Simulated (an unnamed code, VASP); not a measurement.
# PbF2: VASP beside the unnamed code

```
CELL_PARAMETERS angstrom
0.00000 2.96366 2.96366
2.96366 0.00000 2.96366
2.96366 2.96366 0.00000
ATOMIC_POSITIONS crystal
Pb 0.00000 0.00000 0.00000
F 0.75000 0.75000 0.75000
F 0.25000 0.25000 0.25000
```

Alike in both runs: task relaxation of cell and atoms; functional PBE; dispersion D3(BJ); k mesh 8 × 8 × 8; occupations fermi-dirac, width 0.05 eV; no spin polarisation.

|  | VASP | unnamed code |
| --- | --- | --- |
| version | VASP 6.6.1 | unnamed code |
| potentials or method | VASP PAW PBE potentials, release 64 (Pb_d, F) | unnamed-code PAW |
| plane-wave cutoff (eV) | 600 | 420 |
| valence electrons in the cell | 28 | 28 |

The unnamed code gave:

* relaxed volume (Å³/atom): 17.66
* relaxed length of the cell vector where the two differ most in proportion (Å): 4.216

Task: Estimate VASP's values.

Result: Relaxed volume (Å³/atom): 17.61; relaxed length of the cell vector where the two differ most in proportion (Å): 4.211.

Spin-orbit coupling is off throughout. Noted on the unnamed code's run: the plane-wave basis is chosen anew once the cell has moved, so the energies of steps on either side of that aren't comparable.

Time and hardware:

- unnamed code: 3.1 s of wall time on 2 threads of an Intel Xeon Platinum 8375C (Ice Lake), started by `dft run input.yaml --threads 2 --pin off --max-ram 5632MiB --backend cpu --events-out ev --progress --plain --runs-dir out`.

Each run was timed once on a shared host, so it is rough. The unnamed code's time covers its whole relaxation, of 6 steps. The unnamed code was a development build. These times show the scale of the cost.
